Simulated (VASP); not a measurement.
# SiO2 in VASP: notebook

Runs on SiO2. Level: PBE+D3(BJ). Tasks: single point.

Everything below comes from runs of VASP 6.6.1. Logs are shortened: lines on timing, memory, paths and dates and some standing lists are left out, and cuts for length are marked.

**1. The cell of the first run**

The typed cell holds 6 atoms: a = 2.686 Å, b = 2.686 Å, c = 9.307 Å, α = 91.38°, β = 96.39°, γ = 119.97°.

**2. Single point, PBE+D3(BJ)**

INCAR reads:

```
PREC     = Accurate       # precision mode
ENCUT    = 520            # plane-wave cutoff, eV
EDIFF    = 1E-7           # SCF threshold, eV
ISMEAR   = 0              # smearing method
SIGMA    = 0.1            # smearing width, eV
LREAL    = False          # projectors in reciprocal space
LASPH    = True           # aspherical terms in the spheres
NELM     = 80             # most SCF steps
ALGO     = Normal         # electronic algorithm
ISIF     = 2              # what is computed and relaxed
LWAVE    = False          # write WAVECAR
LCHARG   = True           # write CHGCAR
GGA      = PE             # functional
IVDW     = 12             # dispersion correction
LELF     = True           # ELF
LVHAR    = True         
NBANDS   = 25             # bands
```

KPOINTS reads:

```
regular mesh
0
Gamma
  8 8 2
```

POSCAR reads:

```
SiO2
1.0
    2.6860616713      0.0000000000      0.0000000000
   -1.3419637346      2.3268747300      0.0000000000
   -1.0353523507     -0.8560002562      9.2096407558
Si O
2 4
Direct
    0.8270720527      0.4363323548      0.2489900426
    0.1729279473      0.5636676452      0.7510099574
    0.4373210781      0.7332243817      0.1496019310
    0.2169817363      0.1392985454      0.3484420711
    0.5626789219      0.2667756183      0.8503980690
    0.7830182637      0.8607014546      0.6515579289
```

Potentials or basis: VASP PAW PBE potentials, release 64 (Si, O).

Command:

```sh
cat potpaw_PBE.64/Si/POTCAR potpaw_PBE.64/O/POTCAR > POTCAR
mpirun -np 1 vasp_std > vasp.out
```

OUTCAR:

```text
PREC = Accurate
   ENCUT = 520
   EDIFF = 1E-7
   ISMEAR = 0
   LREAL = False
   LASPH = True
   NELM = 80
   ISIF = 2
   GGA = PE
   IVDW = 12
 IVDW          = 12

 ion  position               nearest neighbor table
   1  0.827  0.436  0.249-   3 1.80   4 1.80   3 1.80   4 1.80   3 1.80   4 1.80
   2  0.173  0.564  0.751-   5 1.80   6 1.80   5 1.80   6 1.80   5 1.80   6 1.80
   3  0.437  0.733  0.150-   1 1.80   1 1.80   1 1.80
   4  0.217  0.139  0.348-   1 1.80   1 1.80   1 1.80
   5  0.563  0.267  0.850-   2 1.80   2 1.80   2 1.80
   6  0.783  0.861  0.652-   2 1.80   2 1.80   2 1.80

  LATTYP: Found a triclinic cell.
 ALAT       =     2.6860616713
 B/A-ratio  =     1.0000197763
 C/A-ratio  =     3.6467510269
 COS(alpha) =     0.0226661589
 COS(beta)  =     0.3057361435
 COS(gamma) =     0.4995928464

  Lattice vectors:

 A1 = (  -2.6860616713,   0.0000000000,   0.0000000000)
 A2 = (  -1.3419637346,   2.3268747300,   0.0000000000)
 A3 = (  -2.9948072573,  -1.4708744738,  -9.2096407558)

Analysis of symmetry for initial positions (statically):
=====================================================================
 Subroutine PRICEL returns:
 Original cell was already a primitive cell.

 Routine SETGRP: Setting up the symmetry group for a
 triclinic supercell.

 Subroutine GETGRP returns: Found  2 space group operations
 (whereof  2 operations were pure point group operations)
 out of a pool of  2 trial point group operations.

The static configuration has the point symmetry S_2 .

Analysis of symmetry for dynamics (positions and initial velocities):
=====================================================================
 Subroutine PRICEL returns:
 Original cell was already a primitive cell.

 Routine SETGRP: Setting up the symmetry group for a
 triclinic supercell.

 Subroutine GETGRP returns: Found  2 space group operations
 (whereof  2 operations were pure point group operations)
 out of a pool of  2 trial point group operations.

The dynamic configuration has the point symmetry S_2 .

 Subroutine INISYM returns: Found  2 space group operations
 (whereof  2 operations are pure point group operations),
 and found     1 'primitive' translations

----------------------------------------------------------------------------------------

                                     Primitive cell

  volume of cell :      57.5614

  direct lattice vectors                    reciprocal lattice vectors
     2.686061671  0.000000000  0.000000000     0.372292271  0.214709765  0.061809717
    -1.341963735  2.326874730  0.000000000     0.000000000  0.429760995  0.039944612
    -1.035352351 -0.856000256  9.209640756     0.000000000  0.000000000  0.108581868

  length of vectors
     2.686061671  2.686114792  9.307103404     0.434191501  0.431613351  0.108581868

  position of ions in fractional coordinates (direct lattice)
     0.827072053  0.436332355  0.248990043
     0.172927947  0.563667645  0.751009957
     0.437321078  0.733224382  0.149601931
     0.216981736  0.139298545  0.348442071
     0.562678922  0.266775618  0.850398069
     0.783018264  0.860701455  0.651557929

  ion indices of the primitive-cell ions
   primitive index   ion index
                 1           1
                 2           2
                 3           3
                 4           4
                 5           5
                 6           6

----------------------------------------------------------------------------------------

 KPOINTS: regular mesh

Automatic generation of k-mesh.
 Grid dimensions read from file:
 generate k-points for:    8    8    2

 Generating k-lattice:

  Cartesian coordinates                     Fractional coordinates (reciprocal lattice)
     0.046536534  0.026838721  0.007726215     0.125000000 -0.000000000  0.000000000
     0.000000000  0.053720124  0.004993076     0.000000000  0.125000000 -0.000000000
     0.000000000  0.000000000  0.054290934     0.000000000  0.000000000  0.500000000

  Length of vectors
     0.054273938  0.053951669  0.054290934

  Shift w.r.t. Gamma in fractional coordinates (k-lattice)
     0.000000000  0.000000000  0.000000000

 Subroutine IBZKPT returns following result:
 ===========================================

 Found     68 irreducible k-points:

 Following reciprocal coordinates:
            Coordinates               Weight
  0.000000  0.000000  0.000000      1.000000
  0.125000  0.000000  0.000000      2.000000
  0.250000  0.000000  0.000000      2.000000
  0.375000  0.000000  0.000000      2.000000
  0.500000  0.000000  0.000000      1.000000
  0.000000  0.125000  0.000000      2.000000
[... 16 lines left out ...]
  0.125000  0.375000  0.000000      2.000000
  0.250000  0.375000  0.000000      2.000000
 [... further k-points ...]
   k-points           NKPTS =     68   k-points in BZ     NKDIM =     68   number of bands    NBANDS=     25
   number of dos      NEDOS =    301   number of ions     NIONS =      6
   total plane-waves  NPLWV =  28000
   dimension x,y,z NGX =    20 NGY =   20 NGZ =   70
   dimension x,y,z NGXF=    40 NGYF=   40 NGZF=  140
   ions per type =               2   4
   NGX,Y,Z   is equivalent  to a cutoff of  12.38, 12.38, 12.50 a.u.
   NGXF,Y,Z  is equivalent  to a cutoff of  24.76, 24.76, 25.01 a.u.
 SYSTEM =  unknown system
   PREC   = accura    normal or accurate (medium, high low for compatibility)
   ISTART =      0    job   : 0-new  1-cont  2-samecut
   ICHARG =      2    charge: 1-file 2-atom 10-const
   ISPIN  =      1    spin polarized calculation?
   LNONCOLLINEAR =      F non collinear calculations
   LSORBIT =      F    spin-orbit coupling
   LASPH  =      T    aspherical Exc in radial PAW
   ENCUT  =  520.0 eV  38.22 Ry    6.18 a.u.   4.99  4.99 17.31*2*pi/ulx,y,z
   NELM   =     80;   NELMIN=  2; NELMDL= -5     # of ELM steps
   EDIFF  = 0.1E-06   stopping-criterion for ELM
   LREAL  =      F    real-space projection
   EDIFFG = 0.1E-05   stopping-criterion for IOM
   NSW    =      0    number of steps for IOM
   IBRION =     -1    ionic relax: 0-MD 1-quasi-New 2-CG
   NFREE  =      0    steps in history (QN), initial steepest desc. (CG)
   ISIF   =      2    stress and relaxation
   ISYM   =      2    0-nonsym 1-usesym 2-fastsym
   POTIM  = 0.5000    time-step for ionic-motion
   TEBEG  =    0.0;   TEEND  =   0.0 temperature during run
   PSTRESS=    0.0 pullay stress
   NELECT =      32.0000    total number of electrons
   NUPDOWN=      -1.0000    fix difference up-down
   EMIN   =  10.00;   EMAX   =-10.00  energy-range for DOS
   EFERMI =   0.00;   METHOD = LEGACY
   ISMEAR =     0;   SIGMA  =   0.10  broadening in eV -4-tet -1-fermi 0-gaus
   EFERMI_NEDOS =   21; number of points for ismear=-14 and -15
   IALGO  =     38    algorithm
   IMIX   =      4    mixing-type and parameters
     AMIX     =   0.40;   BMIX     =  1.00
     AMIX_MAG =   1.60;   BMIX_MAG =  1.00
  volume/ion in A,a.u.               =       9.59        64.74
  Fermi-wavevector in a.u.,A,eV,Ry     =   1.346111  2.543781 24.653965  1.812015
  Thomas-Fermi vector in A             =   2.473970
   LORBIT       =      0    0 simple, 1 ext, 2 COOP (PROOUT), +10 PAW based schemes
   GGA     = PE    functional components
   LHFCALC =     F    Hartree Fock is set to
   AEXX    =    0.0000 exact exchange contribution
   IVDW    =    12    specifies the selected vdW correction
   LEPSILON=     F    determine dielectric tensor
   LRPA    =     F    only Hartree local field effects (RPA)
 non-spin polarized calculation
 Gauss-broadening in eV      SIGMA  =   0.10
  energy-cutoff  :      520.00
  volume of cell :       57.56
 maximum number of plane-waves:      1575
   NGX =  9   NGY =  9   NGZ = 35

 number of electron      32.0000000 magnetization

 Free energy of the ion-electron system (eV)
  ---------------------------------------------------
  ext. energy  EPLUGINS =         0.00000000
  ---------------------------------------------------
  free energy    TOTEN  =       -45.45498993 eV

  energy without entropy =      -45.45498993  energy(sigma->0) =      -45.45498993

 E-fermi :   4.6615     XC(G=0): -10.7393

 val. band max:        4.1300731172   @ k =  -0.1250   0.2500   0.0000
 cond. band min:      10.2864405384   @ k =   0.0000   0.0000   0.0000
 fundamental gap:      6.1563674212
 Fermi energy:         4.6615387445

 k-point     1 :       0.0000    0.0000    0.0000
  band No.  band energies     occupation
      1     -17.3720      2.00000
      2     -17.3051      2.00000
      3     -13.6375      2.00000
      4     -13.4697      2.00000
      5      -1.2242      2.00000
      6      -0.2371      2.00000
[... 17 lines left out ...]
     24      17.3224      0.00000
     25      17.3407      0.00000

 k-point     2 :       0.1250    0.0000    0.0000
  band No.  band energies     occupation
      1     -17.0987      2.00000
      2     -17.0348      2.00000
      3     -13.5230      2.00000
      4     -13.3711      2.00000
      5      -1.0546      2.00000
      6      -0.2767      2.00000
[... 17 lines left out ...]
     24      17.7976      0.00000
     25      17.8445      0.00000

 k-point     3 :       0.2500    0.0000    0.0000
  band No.  band energies     occupation
      1     -16.3284      2.00000
      2     -16.2738      2.00000
      3     -13.2814      2.00000
      4     -13.1723      2.00000
      5      -1.8831      2.00000
      6      -1.7280      2.00000
[... 552 lines left out ...]
 k-point    23 :       0.1250    0.3750    0.0000
  band No.  band energies     occupation
      1     -14.6177      2.00000
      2     -14.5999      2.00000
      3     -13.3219      2.00000
      4     -13.3067      2.00000
      5      -4.0065      2.00000
      6      -3.9027      2.00000
[... 17 lines left out ...]
     24      18.7117      0.00000
     25      18.9141      0.00000

 k-point    24 :       0.2500    0.3750    0.0000
  band No.  band energies     occupation
      1     -14.0271      2.00000
      2     -14.0234      2.00000
      3     -13.5084      2.00000
      4     -13.4991      2.00000
      5      -3.9675      2.00000
      6      -3.9353      2.00000
[... 17 lines left out ...]
     24      18.2667      0.00000
     25      18.5916      0.00000

 [... further k-points ...]

------------------------ aborting loop because EDIFF is reached ----------------------------------------

 Edisp (eV)   -1.11912

 E8    (eV) :    -0.3751

  FORCE on cell =-STRESS in cart. coord.  units (eV):
  Direction    XX          YY          ZZ          XY          YZ          ZX
  --------------------------------------------------------------------------------------
  -------------------------------------------------------------------------------------
  Total       0.32691     0.31578    -0.08800    -0.01931     0.02678    -0.03584
  in kB       9.09933     8.78942    -2.44929    -0.53735     0.74533    -0.99757
  external pressure =        5.15 kB  Pullay stress =        0.00 kB

 VOLUME and BASIS-vectors are now :
 -----------------------------------------------------------------------------
  energy-cutoff  :      520.00
  volume of cell :       57.56
      direct lattice vectors                 reciprocal lattice vectors
     2.686061671  0.000000000  0.000000000     0.372292271  0.214709765  0.061809717
    -1.341963735  2.326874730  0.000000000     0.000000000  0.429760995  0.039944612
    -1.035352351 -0.856000256  9.209640756     0.000000000  0.000000000  0.108581868

 POSITION                                       TOTAL-FORCE (eV/Angst)
 -----------------------------------------------------------------------------------
      1.37823      0.80216      2.29311         0.001901     -0.002381      0.003014
     -1.06949      0.66872      6.91653        -0.001901      0.002381     -0.003014
      0.03582      1.57806      1.37778        -0.004595     -0.010026     -0.012305
      0.03513      0.02586      3.20903         0.004600      0.005220      0.008833
      0.27293     -0.10719      7.83186         0.004595      0.010026      0.012305
      0.27361      1.44501      6.00061        -0.004600     -0.005220     -0.008833
 -----------------------------------------------------------------------------------
    total drift:                                0.000000     -0.000000      0.000000

  FREE ENERGIE OF THE ION-ELECTRON SYSTEM (eV)
  ---------------------------------------------------
  free  energy   TOTEN  =       -46.5741073251 eV

  energy  without entropy=      -46.5741073251  energy(sigma->0) =      -46.57410733
```

It took 54 s on 1 thread of AMD EPYC 9R45 (Zen 5), shared host; peak memory 0.2 GiB.

What came out:

```yaml
Free_energy: -46.5741 eV
Pressure: 0.5 GPa
Largest_force: 0.017 eV/Å
Band_gap_on_the_k_mesh: 6.16 eV (least direct gap 6.40 eV)
Dispersion_energy_per_atom: -0.187 eV
```

Forces on the atoms (eV/Å):
```
Si   0.002 -0.002  0.003
Si  -0.002  0.002 -0.003
O   -0.005 -0.010 -0.012
O    0.005  0.005  0.009
O    0.005  0.010  0.012
O   -0.005 -0.005 -0.009
```

Levels at points of the mesh, in eV from the valence-band top:
```tsv
k point	band 13	band 14	band 15	band 16	band 17	band 18	band 19	band 20
(0.00, 0.00, 0.00)	-1.23	-1.22	-1.21	-0.25	6.16	7.09	8.19	8.23
(0.50, 0.00, 0.00)	-1.70	-1.62	-1.32	-1.05	7.68	7.86	10.06	10.19
(0.00, 0.50, 0.00)	-1.66	-1.65	-1.34	-1.01	7.72	7.83	9.88	10.39
(0.50, 0.50, 0.00)	-1.66	-1.66	-1.21	-1.09	7.73	7.79	9.96	10.30
(0.00, 0.00, 0.50)	-1.23	-1.22	-0.88	-0.85	6.61	6.62	8.19	8.24
(0.50, 0.00, 0.50)	-1.66	-1.65	-1.35	-0.98	7.71	7.83	9.87	10.41
(0.00, 0.50, 0.50)	-1.69	-1.62	-1.30	-1.07	7.69	7.86	10.06	10.16
(0.50, 0.50, 0.50)	-1.70	-1.62	-1.40	-0.96	7.64	7.88	9.97	10.25
```

A k mesh can miss the band edges.

**3. Single point, PBE+D3(BJ)**

INCAR reads:

```
PREC     = Accurate       # precision mode
ENCUT    = 520            # plane-wave cutoff, eV
EDIFF    = 1E-6           # SCF threshold, eV
ISMEAR   = 0              # smearing method
SIGMA    = 0.1            # smearing width, eV
LREAL    = False          # projectors in reciprocal space
LASPH    = True           # aspherical terms in the spheres
NELM     = 100            # most SCF steps
ALGO     = Normal         # electronic algorithm
ISIF     = 2              # what is computed and relaxed
LWAVE    = False          # write WAVECAR
LCHARG   = False          # write CHGCAR
GGA      = PE             # functional
IVDW     = 12             # dispersion correction
NBANDS   = 44             # bands
```

KPOINTS reads:

```
Automatic mesh
0
Gamma
  6 4 2
```

POSCAR reads:

```
SiO2
1.0
    1.3387527926     -2.3226210927     -0.1847092110
   -4.0247816437     -2.3294499550      0.1188709676
    0.5121039570     -0.4232794462     -9.2833591888
Si O
4 8
Direct
    0.8683059765      0.6953671994      0.2489825612
    0.3682896160      0.1953724985      0.2489975241
    0.6316899843      0.8046188844      0.7510226573
    1.1317142491      0.3046210934      0.7509978467
    0.4147330581      0.8519648345      0.1495921729
    0.9147214820      0.3521318618      0.1496116890
    0.3218533700      0.5389619475      0.3484522380
    0.8218663484      0.0387212434      0.3484319042
    1.0851669107      0.6480380219      0.8504197910
    0.5851935194      0.1478578954      0.8503827722
    0.1782301445      0.9610504442      0.6515540178
    0.6782353408      0.4612940756      0.6515548256
```

Potentials or basis: VASP PAW PBE potentials, release 64 (Si, O).

Command:

```sh
cat potpaw_PBE.64/Si/POTCAR potpaw_PBE.64/O/POTCAR > POTCAR
mpirun -np 1 vasp_std > vasp.out
```

Run time: 70 s. Hardware: 1 thread of AMD EPYC 9R45 (Zen 5), shared host; peak memory 0.24 GiB.

It converged, with:

```yaml
Free_energy: -93.1475 eV
Pressure: 0.5 GPa
Largest_force: 0.021 eV/Å
Band_gap_on_the_k_mesh: 6.16 eV
Dispersion_energy_per_atom: -0.187 eV
```

Forces on the atoms (eV/Å):
```
Si  -0.003 -0.002 -0.003
Si  -0.001 -0.002 -0.003
Si   0.001  0.001  0.004
Si   0.001  0.002  0.003
O   -0.005 -0.016  0.012
O    0.015 -0.004  0.009
O    0.008  0.013 -0.008
O   -0.019 -0.002 -0.007
O    0.008  0.013 -0.010
O   -0.015  0.000 -0.009
O   -0.008 -0.009  0.009
O    0.017  0.006  0.004
```

Stress tensor (GPa, compression positive):
```
 0.92  0.05 -0.17
 0.05  0.92 -0.01
-0.17 -0.01 -0.22
```

Levels at points of the mesh, in eV from the valence-band top:
```tsv
k point	band 28	band 29	band 30	band 31	band 32	band 33	band 34	band 35	band 36	band 37
(0.00, 0.00, 0.00)	-1.21	-1.21	-1.21	-1.08	-0.24	6.16	7.10	7.74	7.80	8.19
(0.50, 0.00, 0.00)	-1.47	-0.62	-0.61	-0.50	-0.50	9.88	9.89	9.90	9.91	11.86
(0.00, 0.50, 0.00)	-1.33	-0.74	-0.74	-0.09	-0.08	8.47	8.47	8.63	8.64	9.69
(0.50, 0.50, 0.00)	-1.61	-1.33	-1.31	-1.05	-1.00	7.68	7.72	7.84	7.87	9.88
(0.00, 0.00, 0.50)	-1.22	-1.21	-0.95	-0.87	-0.84	6.62	6.63	7.65	7.88	8.20
(0.50, 0.00, 0.50)	-1.50	-0.62	-0.61	-0.49	-0.49	9.88	9.89	9.90	9.91	11.88
(0.00, 0.50, 0.50)	-1.31	-0.41	-0.41	-0.32	-0.32	8.51	8.52	8.58	8.59	9.42
(0.50, 0.50, 0.50)	-1.61	-1.34	-1.29	-1.06	-0.97	7.69	7.71	7.84	7.87	9.87
```

A k mesh can miss the band edges.
